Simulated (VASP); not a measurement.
Set up this calculation in VASP 6.6.1, as the native input.

```
Task                   : single point
Functional             : PBE
Potentials or basis    : VASP PAW PBE potentials, release 64 (Te, Cd)
Cutoff                 : 500 eV
k mesh                 : 3 × 3 × 3, shifted
Occupations            : fermi-dirac, width 0.01 eV
Spin                   : no spin polarisation
Dipole correction      : no
Further INCAR settings : ALGO = Normal; EDIFF = 1e-06; NBANDS = 16
```

The structure of CdTe lies in POSCAR:

```
CdTe
1.0
    0.0000000000      3.2781244367      3.2781244367
    3.2781244367      0.0000000000      3.2781244367
    3.2781244367      3.2781244367      0.0000000000
Te Cd
1 1
Direct
    0.7507976750      0.7507976750      0.7507976750
    0.9992023250      0.9992023250      0.9992023250
```

One way to write it, as run:

INCAR

```
SYSTEM = CdTe
  PREC = Accurate
  ENCUT = 500
  EDIFF = 1E-6
  ISMEAR = -1
  SIGMA = 0.01
  LREAL = .FALSE.
  LASPH = .TRUE.
  NELM = 120
  ALGO = Normal
  ISIF = 2
  LWAVE = .FALSE.
  LCHARG = .FALSE.
  GGA = PE
  NBANDS = 16
  GGA_COMPAT = .FALSE.
```

KPOINTS

```
Automatic mesh
0
Gamma
  3 3 3
  0.25 0.25 0.25
```

Potentials or basis: VASP PAW PBE potentials, release 64 (Te, Cd).

The run is started by

```sh
$ cat potpaw_PBE.64/Te/POTCAR potpaw_PBE.64/Cd/POTCAR > POTCAR
$ mpirun -np 1 vasp_std > vasp.out
```

Results of the run:

| Property | Result |
| --- | --- |
| Pressure | 1.6 GPa |
| Largest force | 0.079 eV/Å |
| Band gap on the k mesh | 1.29 eV |

Caveat: spin-orbit coupling is left out, which moves the levels of the heavy elements; a shifted mesh leaves out Γ, where band edges can lie.

Run time: 13 s on 1 thread of Intel(R) Xeon(R) 6975P-C (Granite Rapids), on a shared host, peak memory 0.21 GiB.
